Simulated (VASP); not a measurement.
# Bi (Fm-3m) in VASP: a series of runs

Bi is run at these levels: PBEsol; tasks: single point, relaxation of cell and atoms.

All numbers are computed with VASP 6.6.1; they aren't measurements. Logs are shortened: lines on timing, memory, paths and dates and some standing lists are left out, and cuts for length are marked.

### Step 1. The cell of the first run

Symmetry: Fm-3m, No. 225, cubic system. Conventional cell: a = 4.944 Å, b = 4.944 Å, c = 4.944 Å, α = 90.00°, β = 90.00°, γ = 90.00°. Within 4.6 Å of Bi (site symmetry m-3m) lie 12 Bi at 3.50 Å.

### Step 2. Single point, PBEsol

File INCAR:

```
ALGO = Normal
EDIFF = 1E-7
ENCUT = 520
GGA = PS
ISIF = 2
ISMEAR = 0
LASPH = True
LCHARG = True
LELF = True
LREAL = False
LVHAR = True
LWAVE = False
NBANDS = 14
NELM = 60
PREC = Accurate
SIGMA = 0.1
```

File KPOINTS:

```
k-points
0
Gamma
  14 14 14
```

File POSCAR:

```
Bi
1.0
    0.0000000000      2.4719811504      2.4719811504
    2.4719811504      0.0000000000      2.4719811504
    2.4719811504      2.4719811504      0.0000000000
Bi
1
Direct
    0.0000000000      0.0000000000      0.0000000000
```

Potentials or basis: VASP PAW PBE potentials, release 64 (Bi_d).

The run is started by

```
cat potpaw_PBE.64/Bi_d/POTCAR > POTCAR
mpirun -np 1 vasp_std > vasp.out
```

OUTCAR:

```text
EDIFF = 1E-7
   ENCUT = 520
   GGA = PS
   ISIF = 2
   ISMEAR = 0
   LASPH = True
   LREAL = False
   NELM = 60
   PREC = Accurate

 ion  position               nearest neighbor table
   1  0.000  0.000  0.000-

  LATTYP: Found a face centered cubic cell.
 ALAT       =     4.9439623008

  Lattice vectors:

 A1 = (   0.0000000000,   2.4719811504,   2.4719811504)
 A2 = (   2.4719811504,   0.0000000000,   2.4719811504)
 A3 = (   2.4719811504,   2.4719811504,   0.0000000000)

Analysis of symmetry for initial positions (statically):
=====================================================================
 Subroutine PRICEL returns:
 Original cell was already a primitive cell.

 Routine SETGRP: Setting up the symmetry group for a
 face centered cubic supercell.

 Subroutine GETGRP returns: Found 48 space group operations
 (whereof 48 operations were pure point group operations)
 out of a pool of 48 trial point group operations.

The static configuration has the point symmetry O_h .

Analysis of symmetry for dynamics (positions and initial velocities):
=====================================================================
 Subroutine PRICEL returns:
 Original cell was already a primitive cell.

 Routine SETGRP: Setting up the symmetry group for a
 face centered cubic supercell.

 Subroutine GETGRP returns: Found 48 space group operations
 (whereof 48 operations were pure point group operations)
 out of a pool of 48 trial point group operations.

The dynamic configuration has the point symmetry O_h .

 Subroutine INISYM returns: Found 48 space group operations
 (whereof 48 operations are pure point group operations),
 and found     1 'primitive' translations

----------------------------------------------------------------------------------------

                                     Primitive cell

  volume of cell :      30.2110

  direct lattice vectors                    reciprocal lattice vectors
     0.000000000  2.471981150  2.471981150    -0.202266915  0.202266915  0.202266915
     2.471981150  0.000000000  2.471981150     0.202266915 -0.202266915  0.202266915
     2.471981150  2.471981150  0.000000000     0.202266915  0.202266915 -0.202266915

  length of vectors
     3.495909269  3.495909269  3.495909269     0.350336573  0.350336573  0.350336573

  position of ions in fractional coordinates (direct lattice)
     0.000000000  0.000000000  0.000000000

  ion indices of the primitive-cell ions
   primitive index   ion index
                 1           1

[... 84 lines left out ...]
   EMIN   =  10.00;   EMAX   =-10.00  energy-range for DOS
   EFERMI =   0.00;   METHOD = LEGACY
   ISMEAR =     0;   SIGMA  =   0.10  broadening in eV -4-tet -1-fermi 0-gaus
   EFERMI_NEDOS =   21; number of points for ismear=-14 and -15
   IALGO  =     38    algorithm
   IMIX   =      4    mixing-type and parameters
     AMIX     =   0.40;   BMIX     =  1.00
     AMIX_MAG =   1.60;   BMIX_MAG =  1.00
  volume/ion in A,a.u.               =      30.21       203.87
  Fermi-wavevector in a.u.,A,eV,Ry     =   1.296334  2.449715 22.864328  1.680481
  Thomas-Fermi vector in A             =   2.427796
   LORBIT       =      0    0 simple, 1 ext, 2 COOP (PROOUT), +10 PAW based schemes
   GGA     = PS    functional components
   LHFCALC =     F    Hartree Fock is set to
   AEXX    =    0.0000 exact exchange contribution
   IVDW    =     0    specifies the selected vdW correction
   LEPSILON=     F    determine dielectric tensor
   LRPA    =     F    only Hartree local field effects (RPA)
 non-spin polarized calculation
 Gauss-broadening in eV      SIGMA  =   0.10
  energy-cutoff  :      520.00
  volume of cell :       30.21
 maximum number of plane-waves:       869
 NGX is ok and might be reduce to    28
   NGX = 13   NGY = 13   NGZ = 13

 number of electron      15.0000002 magnetization

 Free energy of the ion-electron system (eV)
  ---------------------------------------------------
  ext. energy  EPLUGINS =         0.00000000
  ---------------------------------------------------
  free energy    TOTEN  =        -4.15818542 eV

  energy without entropy =       -4.15461265  energy(sigma->0) =       -4.15639903

 E-fermi :   8.2504     XC(G=0): -10.5832

 val. band max:        8.1968396462   @ k =   0.4286   0.2857   0.1429
 cond. band min:       8.3357635502   @ k =  -0.4286   0.4286   0.0714
 fundamental gap:      0.1389239040
 Fermi energy:         8.2504417052

 k-point     1 :       0.0000    0.0000    0.0000
  band No.  band energies     occupation
      1     -14.8253      2.00000
      2     -14.8253      2.00000
      3     -14.8253      2.00000
      4     -14.7462      2.00000
      5     -14.7462      2.00000
      6      -5.6230      2.00000
      7      13.3470      0.00000
      8      13.3470      0.00000
      9      13.3470      0.00000
     10      17.2558      0.00000
     11      17.3716      0.00000
     12      19.1690      0.00000
     13      19.1690      0.00000
     14      19.1690      0.00000
[... 377 lines left out ...]
      1     -14.8434      2.00000
      2     -14.7885      2.00000
      3     -14.7739      2.00000
      4     -14.7467      2.00000
      5     -14.7035      2.00000
      6      -4.3188      2.00000
      7       7.5044      2.00000
      8      10.9864      0.00000
      9      11.1056      0.00000
     10      15.5180      0.00000
     11      16.9666      0.00000
     12      20.1051      0.00000
     13      21.2706      0.00000
     14      21.5847      0.00000

 [... further k-points ...]

------------------------ aborting loop because EDIFF is reached ----------------------------------------

  FORCE on cell =-STRESS in cart. coord.  units (eV):
  Direction    XX          YY          ZZ          XY          YZ          ZX
  --------------------------------------------------------------------------------------
  -------------------------------------------------------------------------------------
  Total        0.0005893      0.0005893      0.0005893     -0.0000000     -0.0000000      0.0000000
  in kB        0.0312504      0.0312504      0.0312504     -0.0000000     -0.0000000      0.0000000
  external PRESSURE =       0.0312504 kB  Pullay stress =       0.0000000 kB

 VOLUME and BASIS-vectors are now :
 -----------------------------------------------------------------------------
  energy-cutoff  :      520.00
  volume of cell :       30.21
      direct lattice vectors                 reciprocal lattice vectors
     0.000000000  2.471981150  2.471981150    -0.202266915  0.202266915  0.202266915
     2.471981150  0.000000000  2.471981150     0.202266915 -0.202266915  0.202266915
     2.471981150  2.471981150  0.000000000     0.202266915  0.202266915 -0.202266915

 POSITION                                       TOTAL-FORCE (eV/Angst)
 -----------------------------------------------------------------------------------
      0.00000      0.00000      0.00000         0.000000      0.000000      0.000000
 -----------------------------------------------------------------------------------
    total drift:                               -0.000000     -0.000000     -0.000000

  FREE ENERGIE OF THE ION-ELECTRON SYSTEM (eV)
  ---------------------------------------------------
  free  energy   TOTEN  =        -4.1581854164 eV

  energy  without entropy=       -4.1546126532  energy(sigma->0) =       -4.15639903
```

OSZICAR:

```text
N       E                     dE             d eps       ncg     rms          rms(c)
DAV:   1     0.112698578302E+03    0.11270E+03   -0.76754E+03  2936   0.123E+03
DAV:   2     0.236082004186E+01   -0.11034E+03   -0.10689E+03  3140   0.341E+02
DAV:   3    -0.401377348096E+01   -0.63746E+01   -0.63533E+01  3580   0.785E+01
DAV:   4    -0.416087745460E+01   -0.14710E+00   -0.14706E+00  3720   0.127E+01
DAV:   5    -0.416738815390E+01   -0.65107E-02   -0.65105E-02  4156   0.246E+00    0.458E-01
DAV:   6    -0.416020244612E+01    0.71857E-02   -0.94390E-03  3906   0.138E+00    0.259E-01
DAV:   7    -0.415823974691E+01    0.19627E-02   -0.54144E-03  3866   0.101E+00    0.807E-02
DAV:   8    -0.415818564545E+01    0.54101E-04   -0.46120E-04  3800   0.325E-01    0.854E-03
DAV:   9    -0.415818559264E+01    0.52803E-07   -0.10282E-05  4288   0.414E-02    0.381E-03
DAV:  10    -0.415818544606E+01    0.14658E-06   -0.73321E-07  3810   0.101E-02    0.348E-04
DAV:  11    -0.415818541644E+01    0.29623E-07   -0.30683E-08  2638   0.243E-03
   1 F= -.41581854E+01 E0= -.41563990E+01  d E =-.357276E-02
```

Wall time 70 s (1 thread of AMD EPYC 7R43 (Zen 3), shared host); peak memory 0.14 GiB.

Results:

```
Free energy : -4.1582 eV
Pressure    : 0.0 GPa
```

Caveat: the PAW data sets were made with another functional, which shifts forces and pressure a little; spin-orbit coupling is left out, which moves the levels of the heavy elements.

### Step 3. Relaxation of cell and atoms, PBEsol

File INCAR:

```
SYSTEM = Bi
  PREC = Accurate
  ENCUT = 600
  EDIFF = 1E-7
  ISMEAR = 0
  SIGMA = 0.1
  LREAL = .False.
  LASPH = .True.
  NELM = 80
  ALGO = Normal
  ISIF = 3
  LWAVE = .False.
  LCHARG = .False.
  GGA = PS
  IBRION = 2
  NSW = 80
  EDIFFG = -0.01
```

File KPOINTS:

```
Automatic mesh
0
Gamma
  14 14 14
  0 0 0
```

POSCAR is that of step 2.

Potentials or basis: VASP PAW PBE potentials, release 64 (Bi_d).

The run is started by

```
cat potpaw_PBE.64/Bi_d/POTCAR > POTCAR
mpirun -np 1 vasp_std > vasp.out
```

OUTCAR:

```text
SYSTEM = Bi
   PREC = Accurate
   ENCUT = 600
   EDIFF = 1E-7
   ISMEAR = 0
   LREAL = .False.
   LASPH = .True.
   NELM = 80
   ISIF = 3
   GGA = PS
   IBRION = 2
   NSW = 80
   EDIFFG = -0.01

 ion  position               nearest neighbor table
   1  0.000  0.000  0.000-

  LATTYP: Found a face centered cubic cell.
 ALAT       =     4.9439623008

  Lattice vectors:

 A1 = (   0.0000000000,   2.4719811504,   2.4719811504)
 A2 = (   2.4719811504,   0.0000000000,   2.4719811504)
 A3 = (   2.4719811504,   2.4719811504,   0.0000000000)

Analysis of symmetry for initial positions (statically):
=====================================================================
 Subroutine PRICEL returns:
 Original cell was already a primitive cell.

 Routine SETGRP: Setting up the symmetry group for a
 face centered cubic supercell.

 Subroutine GETGRP returns: Found 48 space group operations
 (whereof 48 operations were pure point group operations)
 out of a pool of 48 trial point group operations.

The static configuration has the point symmetry O_h .

Analysis of symmetry for dynamics (positions and initial velocities):
=====================================================================
 Subroutine PRICEL returns:
 Original cell was already a primitive cell.

 Routine SETGRP: Setting up the symmetry group for a
 face centered cubic supercell.

 Subroutine GETGRP returns: Found 48 space group operations
 (whereof 48 operations were pure point group operations)
 out of a pool of 48 trial point group operations.

The dynamic configuration has the point symmetry O_h .

 Subroutine INISYM returns: Found 48 space group operations
 (whereof 48 operations are pure point group operations),
 and found     1 'primitive' translations

----------------------------------------------------------------------------------------

[... 165 lines left out ...]

  FREE ENERGIE OF THE ION-ELECTRON SYSTEM (eV)
  ---------------------------------------------------
  free  energy   TOTEN  =        -4.1584647339 eV

  energy  without entropy=       -4.1548919194  energy(sigma->0) =       -4.15667833

--------------------------------------- Ionic step        2  -------------------------------------------

 number of electron      15.0000002 magnetization

 Free energy of the ion-electron system (eV)
  ---------------------------------------------------
  ext. energy  EPLUGINS =         0.00000000
  ---------------------------------------------------
  free energy    TOTEN  =        -4.15847008 eV

  energy without entropy =       -4.15489084  energy(sigma->0) =       -4.15668046

 E-fermi :   8.2271     XC(G=0): -10.5745

 val. band max:        8.1745484900   @ k =   0.4286   0.2857   0.1429
 cond. band min:       8.3128524395   @ k =   0.2857   0.2143   0.0714
 fundamental gap:      0.1383039495
 Fermi energy:         8.2271131647

 k-point     1 :       0.0000    0.0000    0.0000
  band No.  band energies     occupation
      1     -14.8469      2.00000
      2     -14.8469      2.00000
      3     -14.8469      2.00000
      4     -14.7683      2.00000
      5     -14.7683      2.00000
      6      -5.6333      2.00000
      7      13.3114      0.00000
      8      13.3114      0.00000
      9      13.3114      0.00000
     10      17.2341      0.00000
     11      17.3267      0.00000
[... 309 lines left out ...]
 k-point    24 :       0.2857    0.1429    0.0000
  band No.  band energies     occupation
      1     -14.8649      2.00000
      2     -14.8104      2.00000
      3     -14.7959      2.00000
      4     -14.7688      2.00000
      5     -14.7260      2.00000
      6      -4.3323      2.00000
      7       7.4794      2.00000
      8      10.9576      0.00000
      9      11.0754      0.00000
     10      15.4926      0.00000
     11      16.9383      0.00000

 [... further k-points ...]

------------------------ aborting loop because EDIFF is reached ----------------------------------------

  FORCE on cell =-STRESS in cart. coord.  units (eV):
  Direction    XX          YY          ZZ          XY          YZ          ZX
  --------------------------------------------------------------------------------------
  -------------------------------------------------------------------------------------
  Total       -0.0073090     -0.0073090     -0.0073090     -0.0000000     -0.0000000      0.0000000
  in kB       -0.3869200     -0.3869200     -0.3869200     -0.0000000     -0.0000000      0.0000000
  external PRESSURE =      -0.3869200 kB  Pullay stress =       0.0000000 kB

 VOLUME and BASIS-vectors are now :
 -----------------------------------------------------------------------------
  energy-cutoff  :      600.00
  volume of cell :       30.27
      direct lattice vectors                 reciprocal lattice vectors
     0.000000000  2.473460914  2.473460914    -0.202145907  0.202145907  0.202145907
     2.473460914  0.000000000  2.473460914     0.202145907 -0.202145907  0.202145907
     2.473460914  2.473460914  0.000000000     0.202145907  0.202145907 -0.202145907

 POSITION                                       TOTAL-FORCE (eV/Angst)
 -----------------------------------------------------------------------------------
      0.00000      0.00000      0.00000         0.000000      0.000000      0.000000
 -----------------------------------------------------------------------------------
    total drift:                               -0.000000     -0.000000     -0.000000

  FREE ENERGIE OF THE ION-ELECTRON SYSTEM (eV)
  ---------------------------------------------------
  free  energy   TOTEN  =        -4.1584700807 eV

  energy  without entropy=       -4.1548908404  energy(sigma->0) =       -4.15668046

 reached required accuracy - stopping structural energy minimisation
```

It took 77 s on 1 thread of AMD EPYC 7R43 (Zen 3), shared host; peak memory 0.16 GiB.

What came out:

```yaml
Free_energy: -4.1585 eV
Relaxed_volume: 30.27 Å³/atom
Relaxed_cell: a = 3.498 Å, b = 3.498 Å, c = 3.498 Å, α = 60.00°, β = 60.00°, γ = 60.00°
Space_group_after_relaxing_to_0.05_Å: Fm-3m (No. 225)
Energy_gained_by_relaxing: 0.0 meV/atom
Ionic_steps: 2
Pressure_after_relaxing: 0.0 GPa
```

Final structure:
```
Bi
1.0
     0.00000    2.47346    2.47346
     2.47346    0.00000    2.47346
     2.47346    2.47346    0.00000
Bi
1
Direct
  0.00000 0.00000 0.00000
```

Levels at points of the mesh, in eV from the Fermi level:
```tsv
k point	band 3	band 4	band 5	band 6	band 7	band 8	band 9	band 10	band 11
(0.00, 0.00, 0.00)	-23.07	-23.00	-23.00	-13.86	5.08	5.08	5.08	9.01	9.10
(0.50, 0.00, 0.00)	-23.07	-22.91	-22.91	-10.85	-5.52	3.43	3.43	7.49	8.53
(0.50, 0.50, 0.00)	-22.92	-22.89	-22.89	-9.69	-4.68	0.31	0.31	4.00	5.22
```

Caveat: the PAW data sets were made with another functional, which shifts forces and pressure a little; spin-orbit coupling is left out, which moves the levels of the heavy elements.
